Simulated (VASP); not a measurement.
Write the native input for VASP 6.6.1 that does the following.

* Task: relaxation of the atoms
* Functional: PBE
* Potentials or basis: VASP PAW PBE potentials, release 64 (W_sv, S)
* Cutoff: 520 eV
* k mesh: 10 × 10 × 1
* Occupations: gaussian, width 0.1 eV
* Spin: no spin polarisation
* Dipole correction: yes
* Atoms held fixed (from 0): [0, 1, 2]
* Further INCAR settings: ALGO = Normal; EDIFF = 1e-06; IBRION = 2; EDIFFG = -0.025; NSW = 36
* Atoms held along some axes (from 0): atom 3 along a and b

The structure of W3S lies in POSCAR:

```
W3S
1.0
    2.7571643582      0.0000000000      0.0000000000
   -0.9190547861      2.5994794860      0.0000000000
    0.0000000000      0.0000000000     19.8562161274
W S
3 1
Selective dynamics
Direct
    0.5000000000      0.5000000000      0.2014482505  F F F
    0.0000000000      0.0000000000      0.3111437109  F F F
    0.5000000000      0.5000000000      0.4208362799  F F F
    0.5000000000      0.5000000000      0.5558066077  F F T
```

One way to write it, as run:

INCAR

```
SYSTEM = W3S
PREC = Accurate
ENCUT = 520
EDIFF = 1E-6
ISMEAR = 0
SIGMA = 0.1
LREAL = .FALSE.
LASPH = .TRUE.
NELM = 60
ALGO = Normal
ISIF = 2
LWAVE = .FALSE.
LCHARG = .FALSE.
LDIPOL = .TRUE.
IDIPOL = 3
DIPOL = 0.5 0.5 0.372
GGA = PE
IBRION = 2
NSW = 36
EDIFFG = -0.025
```

KPOINTS

```
regular mesh
0
G
  10 10 1
  0 0 0
```

Potentials or basis: VASP PAW PBE potentials, release 64 (W_sv, S).

Launch:

```sh
$ cat potpaw_PBE.64/W_sv/POTCAR potpaw_PBE.64/S/POTCAR > POTCAR
$ mpirun -np 1 vasp_std > vasp.out
```

Results of the run:

The energy gained by relaxing is 54.4 meV/atom, the ionic steps are 5 and the band gap on the k mesh is zero (bands 24 and 25 overlap by 1.65 eV).

Caveat: spin-orbit coupling is left out, which moves the levels of the heavy elements.

Run time: 5.1 min on 1 thread of Intel(R) Xeon(R) Platinum 8559C (Emerald Rapids), with other jobs on the host, peak memory 0.35 GiB.
